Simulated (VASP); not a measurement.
K2RbF3:

```
K Rb F
1.0
     4.20802    0.00000    0.00000
    -2.10401    3.64425    0.00000
     0.00000    0.00000   10.44175
K Rb F
2 1 3
Direct
  0.33333 0.66667 0.82713
  0.66667 0.33333 0.17286
  0.00000 0.00000 0.50000
  0.33333 0.66667 0.34809
  0.66667 0.33333 0.65191
  0.00000 0.00000 0.00000
```

| Item | Value |
| --- | --- |
| Program | VASP 6.6.1 |
| Task | relaxation of cell and atoms |
| Functional | PBEsol |
| Potentials or basis | VASP PAW PBE potentials, release 64 (K_sv, Rb_sv, F) |
| Cutoff | 600 eV |
| k mesh | 6 × 6 × 2 |
| Occupations | fermi-dirac, width 0.03 eV |
| Spin | no spin polarisation |

At the start: pressure -4.3 GPa; volume 26.69 Å³/atom.

Q: How do energy, volume and symmetry change on relaxing?

A: Over 14 steps the energy falls by 150.5 meV/atom and the volume is 19.79 Å³/atom (-25.8 %); space group P-3m1 (No. 164, to 0.1 Å) before and after.

Step by step:
| step | energy change (eV) | largest force (eV/Å) | pressure (GPa) | volume (Å³) |
| --- | --- | --- | --- | --- |
| 1 | 0.0000 | 0.4376 | -4.32 | 160.13 |
| 2 | -0.4199 | 0.5058 | -3.49 | 144.03 |
| 3 | -0.7419 | 0.6339 | -0.77 | 124.35 |
| 4 | -0.7546 | 0.6891 | 0.87 | 118.02 |
| 5 | -0.7575 | 0.6710 | 0.35 | 119.85 |
| 6 | -0.8112 | 0.4753 | 0.30 | 119.27 |
| 7 | -0.8698 | 0.3553 | 0.39 | 117.77 |
| 8 | -0.8917 | 0.1995 | -0.07 | 119.20 |
| 9 | -0.8985 | 0.0677 | -0.44 | 120.46 |
| 10 | -0.9024 | 0.0267 | 0.07 | 118.52 |
| 11 | -0.9024 | 0.0252 | 0.05 | 118.63 |
| 12 | -0.9024 | 0.0245 | 0.03 | 118.68 |
| 13 | -0.9027 | 0.0142 | -0.01 | 118.72 |
| 14 | -0.9028 | 0.0015 | -0.04 | 118.77 |

Final structure:
```
CELL_PARAMETERS angstrom
3.82222 0.00000 0.00000
-1.91111 3.31014 0.00000
0.00000 0.00000 9.38722
ATOMIC_POSITIONS crystal
K 0.33333 0.66667 0.83940
K 0.66667 0.33333 0.16060
Rb 0.00000 0.00000 0.50000
F 0.33333 0.66667 0.32122
F 0.66667 0.33333 0.67878
F 0.00000 0.00000 0.00000
```

Caveat: the volume moved by over 15 % at a fixed basis, so the end points are rough; the PAW data sets were made with another functional, which shifts forces and pressure a little.

Cost: the PBEsol cell relaxation behind this (6 atoms in its input) took 17 min of wall time on one MPI rank of Intel Xeon (Emerald Rapids). The command was `mpirun -np 1 vasp_std > vasp.out`. The host was shared with other jobs.
